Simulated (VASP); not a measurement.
# InGa3N4 (P4/mmm) in VASP: density of states with PBE

Aim: the density of states of InGa3N4 with PBE.

Program: VASP 6.6.1. These are calculated values, not measurements. Logs are shortened: lines on timing, memory, paths and dates and some standing lists are left out, and cuts for length are marked.

### 1 The cell of the first run

It takes space group P4/mmm (No. 123, tetragonal). Conventional cell: a = 3.126 Å, b = 3.126 Å, c = 8.760 Å, α = 90.00°, β = 90.00°, γ = 90.00°. Within 2.9 Å of In (site symmetry 4/mmm) lie 6 N at 2.21 to 2.33 Å. Ga (site symmetry 4mm) has 6 N at 2.06 to 2.32 Å within 2.7 Å. Ga (site symmetry 4/mmm) has 6 N at 2.05 to 2.21 Å within 2.7 Å. N (site symmetry 4/mmm) has 6 Ga at 2.06 to 2.21 Å within 2.7 Å. N (site symmetry 4mm) has 5 Ga at 2.05 to 2.21 Å and 1 In at 2.33 Å within 2.7 Å. N (site symmetry 4/mmm) has 4 In at 2.21 Å and 2 Ga at 2.32 Å within 2.9 Å.

### 2 Density of states, PBE

Input file POSCAR:

```
InGa3N4
1.0
    3.1260152969      0.0000000000      0.0000000000
    0.0000000000      3.1260152969      0.0000000000
    0.0000000000      0.0000000000      8.7597776078
In Ga N
1 3 4
Direct
    0.5000000000      0.5000000000      0.5000000000
    0.0000000000      0.0000000000      0.2353689490
    0.0000000000      0.0000000000      0.7646310510
    0.5000000000      0.5000000000      0.0000000000
    0.0000000000      0.0000000000      0.0000000000
    0.5000000000      0.5000000000      0.2340762413
    0.0000000000      0.0000000000      0.5000000000
    0.5000000000      0.5000000000      0.7659237587
```

Input file INCAR.step1:

```
SYSTEM = InGa3N4
PREC     = Accurate       ! precision mode
ENCUT    = 520            ! plane-wave cutoff, eV
EDIFF    = 1E-6           ! SCF threshold, eV
ISMEAR   = 0              ! smearing method
SIGMA    = 0.1            ! smearing width, eV
LREAL    = .FALSE.        ! projectors in reciprocal space
LASPH    = .TRUE.         ! aspherical terms in the spheres
NELM     = 100            ! most SCF steps
ALGO     = Normal         ! electronic algorithm
ISIF     = 2              ! what is computed and relaxed
LWAVE    = .FALSE.        ! write WAVECAR
LCHARG   = .TRUE.         ! write CHGCAR
GGA      = PE             ! functional
NBANDS   = 46             ! bands
```

Input file KPOINTS.step1:

```
regular mesh
0
G
  12 12 4
  0 0 0
```

Input file INCAR.step2:

```
SYSTEM = InGa3N4
PREC     = Accurate       ! precision mode
ENCUT    = 520            ! plane-wave cutoff, eV
EDIFF    = 1E-6           ! SCF threshold, eV
ISMEAR   = -5             ! smearing method
SIGMA    = 0.1            ! smearing width, eV
LREAL    = .FALSE.        ! projectors in reciprocal space
LASPH    = .TRUE.         ! aspherical terms in the spheres
NELM     = 100            ! most SCF steps
ALGO     = Normal         ! electronic algorithm
ISIF     = 2              ! what is computed and relaxed
LWAVE    = .FALSE.        ! write WAVECAR
LCHARG   = .FALSE.        ! write CHGCAR
GGA      = PE             ! functional
LORBIT   = 10             ! projections on sites
NEDOS    = 1001           ! points of the DOS
ICHARG   = 11             ! starting density
```

Input file KPOINTS.step2:

```
regular mesh
0
G
  18 18 6
  0 0 0
```

Potentials or basis: VASP PAW PBE potentials, release 64 (In_d, Ga_d, N).

Command:

```console
cat potpaw_PBE.64/In_d/POTCAR potpaw_PBE.64/Ga_d/POTCAR potpaw_PBE.64/N/POTCAR > POTCAR
cp INCAR.step1 INCAR
cp KPOINTS.step1 KPOINTS
mpirun -np 1 vasp_std > vasp.out
cp INCAR.step2 INCAR
cp KPOINTS.step2 KPOINTS
mpirun -np 1 vasp_std > vasp.out
```

OUTCAR:

```text
SYSTEM = InGa3N4
   PREC = Accurate
   ENCUT = 520
   EDIFF = 1E-6
   ISMEAR = -5
   LREAL = .FALSE.
   LASPH = .TRUE.
   NELM = 100
   ISIF = 2
   GGA = PE
   LORBIT = 10
   ICHARG = 11

 ion  position               nearest neighbor table
   1  0.500  0.500  0.500-   7 2.21   7 2.21   7 2.21   7 2.21   8 2.33   6 2.33   3 3.20   3 3.20
                             2 3.20   3 3.20   2 3.20   2 3.20   3 3.20   2 3.20
   2  0.000  0.000  0.235-   5 2.06   6 2.21   6 2.21   6 2.21   6 2.21   7 2.32   1 3.20   1 3.20
                             1 3.20   1 3.20
   3  0.000  0.000  0.765-   5 2.06   8 2.21   8 2.21   8 2.21   8 2.21   7 2.32   1 3.20   1 3.20
                             1 3.20   1 3.20
   4  0.500  0.500  0.000-   6 2.05   8 2.05   5 2.21   5 2.21   5 2.21   5 2.21
   5  0.000  0.000  0.000-   2 2.06   3 2.06   4 2.21   4 2.21   4 2.21   4 2.21
   6  0.500  0.500  0.234-   4 2.05   2 2.21   2 2.21   2 2.21   2 2.21   1 2.33
   7  0.000  0.000  0.500-   1 2.21   1 2.21   1 2.21   1 2.21   3 2.32   2 2.32
   8  0.500  0.500  0.766-   4 2.05   3 2.21   3 2.21   3 2.21   3 2.21   1 2.33

  LATTYP: Found a simple tetragonal cell.
 ALAT       =     3.1260152969
 C/A-ratio  =     2.8022184077

  Lattice vectors:

 A1 = (   3.1260152969,   0.0000000000,   0.0000000000)
 A2 = (   0.0000000000,   3.1260152969,   0.0000000000)
 A3 = (   0.0000000000,   0.0000000000,   8.7597776078)

Analysis of symmetry for initial positions (statically):
=====================================================================
 Subroutine PRICEL returns:
 Original cell was already a primitive cell.

 Routine SETGRP: Setting up the symmetry group for a
 simple tetragonal supercell.

 Subroutine GETGRP returns: Found 16 space group operations
 (whereof 16 operations were pure point group operations)
 out of a pool of 16 trial point group operations.

The static configuration has the point symmetry D_4h.

Analysis of symmetry for dynamics (positions and initial velocities):
=====================================================================
 Subroutine PRICEL returns:
 Original cell was already a primitive cell.

 Routine SETGRP: Setting up the symmetry group for a
 simple tetragonal supercell.

 Subroutine GETGRP returns: Found 16 space group operations
 (whereof 16 operations were pure point group operations)
 out of a pool of 16 trial point group operations.

The dynamic configuration has the point symmetry D_4h.

 Subroutine INISYM returns: Found 16 space group operations
 (whereof 16 operations are pure point group operations),
 and found     1 'primitive' translations

----------------------------------------------------------------------------------------

                                     Primitive cell

  volume of cell :      85.6003

  direct lattice vectors                    reciprocal lattice vectors
     3.126015297  0.000000000  0.000000000     0.319896067  0.000000000  0.000000000
     0.000000000  3.126015297  0.000000000     0.000000000  0.319896067  0.000000000
     0.000000000  0.000000000  8.759777608     0.000000000  0.000000000  0.114158149

  length of vectors
     3.126015297  3.126015297  8.759777608     0.319896067  0.319896067  0.114158149

  position of ions in fractional coordinates (direct lattice)
     0.500000000  0.500000000  0.500000000
     0.000000000  0.000000000  0.235368949
     0.000000000  0.000000000  0.764631051
     0.500000000  0.500000000  0.000000000
     0.000000000  0.000000000  0.000000000
     0.500000000  0.500000000  0.234076241
     0.000000000  0.000000000  0.500000000
     0.500000000  0.500000000  0.765923759

  ion indices of the primitive-cell ions
   primitive index   ion index
                 1           1
                 2           2
                 3           3
                 4           4
                 5           5
                 6           6
                 7           7
                 8           8

----------------------------------------------------------------------------------------

 KPOINTS: regular mesh

Automatic generation of k-mesh.
 Grid dimensions read from file:
 generate k-points for:   18   18    6

 Generating k-lattice:

  Cartesian coordinates                     Fractional coordinates (reciprocal lattice)
     0.017772004  0.000000000  0.000000000     0.055555556  0.000000000  0.000000000
     0.000000000  0.017772004  0.000000000     0.000000000  0.055555556  0.000000000
     0.000000000  0.000000000  0.019026358     0.000000000  0.000000000  0.166666667

  Length of vectors
     0.017772004  0.017772004  0.019026358

  Shift w.r.t. Gamma in fractional coordinates (k-lattice)
     0.000000000  0.000000000  0.000000000

 TETIRR: Found   2916 inequivalent tetrahedra from    11664

 Subroutine IBZKPT returns following result:
 ===========================================

 Found    220 irreducible k-points:

 Following reciprocal coordinates:
            Coordinates               Weight
  0.000000  0.000000  0.000000      1.000000
  0.055556  0.000000  0.000000      4.000000
  0.111111  0.000000  0.000000      4.000000
  0.166667  0.000000  0.000000      4.000000
  0.222222  0.000000  0.000000      4.000000
  0.277778  0.000000  0.000000      4.000000
[... 16 lines left out ...]
  0.277778  0.111111  0.000000      8.000000
  0.333333  0.111111  0.000000      8.000000
 [... further k-points ...]
   k-points           NKPTS =    220   k-points in BZ     NKDIM =    220   number of bands    NBANDS=     43
   number of dos      NEDOS =   1001   number of ions     NIONS =      8
   total plane-waves  NPLWV =  40320
   dimension x,y,z NGX =    24 NGY =   24 NGZ =   70
   dimension x,y,z NGXF=    48 NGYF=   48 NGZF=  140
   ions per type =               1   3   4
   NGX,Y,Z   is equivalent  to a cutoff of  12.76, 12.76, 13.28 a.u.
   NGXF,Y,Z  is equivalent  to a cutoff of  25.53, 25.53, 26.57 a.u.
 SYSTEM =  InGa3N4
   PREC   = accura    normal or accurate (medium, high low for compatibility)
   ISTART =      0    job   : 0-new  1-cont  2-samecut
   ICHARG =     11    charge: 1-file 2-atom 10-const
   ISPIN  =      1    spin polarized calculation?
   LNONCOLLINEAR =      F non collinear calculations
   LSORBIT =      F    spin-orbit coupling
   LASPH  =      T    aspherical Exc in radial PAW
   ENCUT  =  520.0 eV  38.22 Ry    6.18 a.u.   5.81  5.81 16.29*2*pi/ulx,y,z
   NELM   =    100;   NELMIN=  2; NELMDL=  0     # of ELM steps
   EDIFF  = 0.1E-05   stopping-criterion for ELM
   LREAL  =      F    real-space projection
   EDIFFG = 0.1E-04   stopping-criterion for IOM
   NSW    =      0    number of steps for IOM
   IBRION =     -1    ionic relax: 0-MD 1-quasi-New 2-CG
   NFREE  =      0    steps in history (QN), initial steepest desc. (CG)
   ISIF   =      2    stress and relaxation
   ISYM   =      2    0-nonsym 1-usesym 2-fastsym
   POTIM  = 0.5000    time-step for ionic-motion
   TEBEG  =    0.0;   TEEND  =   0.0 temperature during run
   PSTRESS=    0.0 pullay stress
   NELECT =      72.0000    total number of electrons
   NUPDOWN=      -1.0000    fix difference up-down
   EMIN   =  10.00;   EMAX   =-10.00  energy-range for DOS
   EFERMI =   0.00;   METHOD = LEGACY
   ISMEAR =    -5;   SIGMA  =   0.10  broadening in eV -4-tet -1-fermi 0-gaus
   EFERMI_NEDOS =   21; number of points for ismear=-14 and -15
   IALGO  =     38    algorithm
   IMIX   =      4    mixing-type and parameters
     AMIX     =   0.40;   BMIX     =  1.00
     AMIX_MAG =   1.60;   BMIX_MAG =  1.00
  volume/ion in A,a.u.               =      10.70        72.21
  Fermi-wavevector in a.u.,A,eV,Ry     =   1.545351  2.920291 32.492220  2.388111
  Thomas-Fermi vector in A             =   2.650742
   LORBIT       =     10    0 simple, 1 ext, 2 COOP (PROOUT), +10 PAW based schemes
   GGA     = PE    functional components
   LHFCALC =     F    Hartree Fock is set to
   AEXX    =    0.0000 exact exchange contribution
   IVDW    =     0    specifies the selected vdW correction
   LEPSILON=     F    determine dielectric tensor
   LRPA    =     F    only Hartree local field effects (RPA)
 non-spin polarized calculation
 Fermi weights with tetrahedron method with Bloechl corrections
  energy-cutoff  :      520.00
  volume of cell :       85.60
 maximum number of plane-waves:      2344
 NGX is ok and might be reduce to    24

 number of electron      71.9999952 magnetization

 Free energy of the ion-electron system (eV)
  ---------------------------------------------------
  ext. energy  EPLUGINS =         0.00000000
  ---------------------------------------------------
  free energy    TOTEN  =       -43.39657723 eV

  energy without entropy =      -43.39657723  energy(sigma->0) =      -43.39657723

 E-fermi :   7.9270     XC(G=0): -12.5290

 val. band max:        7.9346413571   @ k =   0.4444   0.0000   0.5000
 cond. band min:       7.8761257079   @ k =   0.4444   0.4444   0.0000
 fundamental gap:     -0.0585156492
 Fermi energy:         7.9270272764

 k-point     1 :       0.0000    0.0000    0.0000
  band No.  band energies     occupation
      1      -8.6552      2.00000
      2      -8.0017      2.00000
      3      -7.5857      2.00000
      4      -7.5764      2.00000
      5      -6.4789      2.00000
      6      -6.4590      2.00000
[... 35 lines left out ...]
     42      15.8999      0.00000
     43      16.6176      0.00000

 k-point     2 :       0.0556    0.0000    0.0000
  band No.  band energies     occupation
      1      -8.6203      2.00000
      2      -7.9732      2.00000
      3      -7.5589      2.00000
      4      -7.5583      2.00000
      5      -6.4754      2.00000
      6      -6.4564      2.00000
[... 35 lines left out ...]
     42      15.8353      0.00000
     43      16.5502      0.00000

 k-point     3 :       0.1111    0.0000    0.0000
  band No.  band energies     occupation
      1      -8.5170      2.00000
      2      -7.8906      2.00000
      3      -7.5057      2.00000
      4      -7.4775      2.00000
      5      -6.4657      2.00000
      6      -6.4489      2.00000
[... 919 lines left out ...]
      6      -6.4131      2.00000
[... 35 lines left out ...]
     42      14.8433      0.00000
     43      16.0397      0.00000

 k-point    24 :       0.3333    0.1111    0.0000
  band No.  band energies     occupation
      1      -7.6034      2.00000
      2      -7.3805      2.00000
      3      -6.9335      2.00000
      4      -6.8657      2.00000
      5      -6.4677      2.00000
      6      -6.4343      2.00000
[... 35 lines left out ...]
     42      14.9686      0.00000
     43      15.5304      0.00000

 [... further k-points ...]
[... 5 lines left out ...]
  --------------------------------------------------------------------------------------
  -------------------------------------------------------------------------------------
  Total        0.1284486      0.1284486      0.1084264      0.0000000      0.0000000      0.0000000
  in kB        2.4041681      2.4041681      2.0294125      0.0000000      0.0000000      0.0000000
  external PRESSURE =       2.2792496 kB  Pullay stress =       0.0000000 kB

 VOLUME and BASIS-vectors are now :
 -----------------------------------------------------------------------------
  energy-cutoff  :      520.00
  volume of cell :       85.60
      direct lattice vectors                 reciprocal lattice vectors
     3.126015297  0.000000000  0.000000000     0.319896067  0.000000000  0.000000000
     0.000000000  3.126015297  0.000000000     0.000000000  0.319896067  0.000000000
     0.000000000  0.000000000  8.759777608     0.000000000  0.000000000  0.114158149

 POSITION                                       TOTAL-FORCE (eV/Angst)
 -----------------------------------------------------------------------------------
      1.56301      1.56301      4.37989         0.000000      0.000000      0.000000
      0.00000      0.00000      2.06178         0.000000     -0.000000      0.016698
      0.00000      0.00000      6.69800        -0.000000      0.000000     -0.016698
      1.56301      1.56301      0.00000         0.000000      0.000000      0.000000
      0.00000      0.00000      0.00000         0.000000      0.000000      0.000000
      1.56301      1.56301      2.05046        -0.000000     -0.000000      0.015256
      0.00000      0.00000      4.37989         0.000000      0.000000      0.000000
      1.56301      1.56301      6.70932         0.000000     -0.000000     -0.015256
 -----------------------------------------------------------------------------------
    total drift:                                0.000000     -0.000000     -0.000000

  FREE ENERGIE OF THE ION-ELECTRON SYSTEM (eV)
  ---------------------------------------------------
  free  energy   TOTEN  =       -43.3965772267 eV

  energy  without entropy=      -43.3965772267  energy(sigma->0) =      -43.39657723

 total charge

# of ion       s       p       d       tot
------------------------------------------
    1        0.697   0.738  10.072  11.507
    2        0.726   0.641  10.125  11.492
    3        0.726   0.641  10.125  11.492
    4        0.724   0.700  10.161  11.584
    5        1.246   2.445   0.000   3.691
    6        1.252   2.412   0.000   3.664
    7        1.256   2.439   0.000   3.695
    8        1.252   2.412   0.000   3.664
--------------------------------------------------
tot          7.881  12.428  40.483  60.791
```

Wall time 20 min (1 thread of Intel Xeon Platinum 8259CL at 2.50GHz (Skylake/Cascade Lake), shared host); peak memory 0.7 GiB.

What came out:

```yaml
Valence_electrons_inside_the_program's_atomic_spheres: In 11.51; Ga 11.49, 11.58; N 3.69, 3.66
```

Caveat: spin-orbit coupling is left out, which moves the levels of the heavy elements; tetrahedron occupations give inexact forces and stress in metals.
